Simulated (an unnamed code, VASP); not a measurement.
Be2ZnSe3: VASP beside the unnamed code

The input INCAR:

```
ALGO     = Normal         # electronic algorithm
EDIFF    = 1E-7           # SCF threshold, eV
ENCUT    = 520            # plane-wave cutoff, eV
GGA      = PE             # functional
ISIF     = 2              # what is computed and relaxed
ISMEAR   = 0              # smearing method
LASPH    = T              # aspherical terms in the spheres
LCHARG   = F              # write CHGCAR
LREAL    = F              # projectors in reciprocal space
LWAVE    = F              # write WAVECAR
NBANDS   = 46             # bands
NELM     = 100            # most SCF steps
PREC     = Accurate       # precision mode
SIGMA    = 0.1            # smearing width, eV
```

Contents of KPOINTS:

```
k-points
0
Gamma
  4 2 2
```

The input POSCAR:

```
Be2ZnSe3
1.0
    3.7899660873      0.0000000289      0.0000000000
   -0.0000000500      6.5644138221      0.0000000000
    0.0000000000      0.0000000000      9.3406561000
Be Zn Se
4 2 6
Direct
    0.0000000000      0.0000000000      0.0084440000
    0.5000000000      0.5000000000      0.0084440000
    0.5000000000      0.1666666667      0.3242370000
    1.0000000000      0.6666666667      0.3242370000
    1.0000000000      0.3333333333      0.6631090000
    0.5000000000      0.8333333333      0.6631090000
    0.0000000000      0.0000000000      0.7700450000
    0.5000000000      0.5000000000      0.7700450000
    1.0000000000      0.3333333333      0.3998320000
    0.5000000000      0.8333333333      0.3998320000
    0.5000000000      0.1666666667      0.0843330000
    1.0000000000      0.6666666667      0.0843330000
```

Input for the unnamed code:

```yaml
crystal:
  lattice:
    - [3.7899660873, 2.89e-08, 0.0]
    - [-5.0e-08, 6.5644138221, 0.0]
    - [0.0, 0.0, 9.3406561]
  atoms:
    - { symbol: Be, position: [0.0, 0.0, 0.008444] }
    - { symbol: Be, position: [0.5, 0.5, 0.008444] }
    - { symbol: Be, position: [0.5, 0.1666666667, 0.324237] }
    - { symbol: Be, position: [1.0, 0.6666666667, 0.324237] }
    - { symbol: Zn, position: [1.0, 0.3333333333, 0.663109] }
    - { symbol: Zn, position: [0.5, 0.8333333333, 0.663109] }
    - { symbol: Se, position: [0.0, 0.0, 0.770045] }
    - { symbol: Se, position: [0.5, 0.5, 0.770045] }
    - { symbol: Se, position: [1.0, 0.3333333333, 0.399832] }
    - { symbol: Se, position: [0.5, 0.8333333333, 0.399832] }
    - { symbol: Se, position: [0.5, 0.1666666667, 0.084333] }
    - { symbol: Se, position: [1.0, 0.6666666667, 0.084333] }
basis:
  ecutwfc: 420
kpoints:
  mp_grid: { grid: [4, 2, 2] }
hamiltonian:
  xc: pbe
scf:
  occupations: { method: gaussian, width: 0.1 }
  lower_state_search: "off"
output:
  forces: true
  stress: true
  eigenvalues: true
```

Alike in both runs: task single point; functional PBE; k mesh 4 × 2 × 2; occupations gaussian, width 0.1 eV; no spin polarisation.

|  | VASP | unnamed code |
| --- | --- | --- |
| version | VASP 6.6.1 | unnamed code |
| potentials or method | VASP PAW PBE potentials, release 64 (Be, Zn, Se) | scalar-relativistic, plane waves, PAW |
| plane-wave cutoff (eV) | 520 | 420 |
| valence electrons in the cell | 68 | 128 |

|  | VASP | unnamed code | unnamed code less VASP |
| --- | --- | --- | --- |
| gap on the k mesh at the Fermi level (eV) | 2.35 | 2.36 | +0.010 |
| least direct gap on the mesh (eV) | 2.35 | 2.36 | +0.010 |
| pressure (GPa) | 0.3 | 0.1 | -0.20 |
| traceless stress, the component that is largest in VASP (GPa) | 0.36 | 0.36 | +0.003 |
| rms of the force components (eV/Å) | 0.011 | 0.007 | -0.0038 |

Atom by atom the forces differ by 0.004 eV/Å (rms over components). VASP's potentials hold 68 valence electrons a cell and the unnamed code's 128, so a difference there can come from the potentials and not from the codes.

The k mesh is coarse, so the values compare programs but aren't converged.

Run times:

- unnamed code: 4.2 s of wall time on 4 threads of an Arm Neoverse V1, started by `dft run input.yaml --threads 4 --pin off --max-ram 8192MiB --backend cpu --events-out ev --progress --plain --runs-dir out`.

Each time is that of a single run on a shared host, so it is rough. A time includes anything else that the run computed. The unnamed code was a development build.
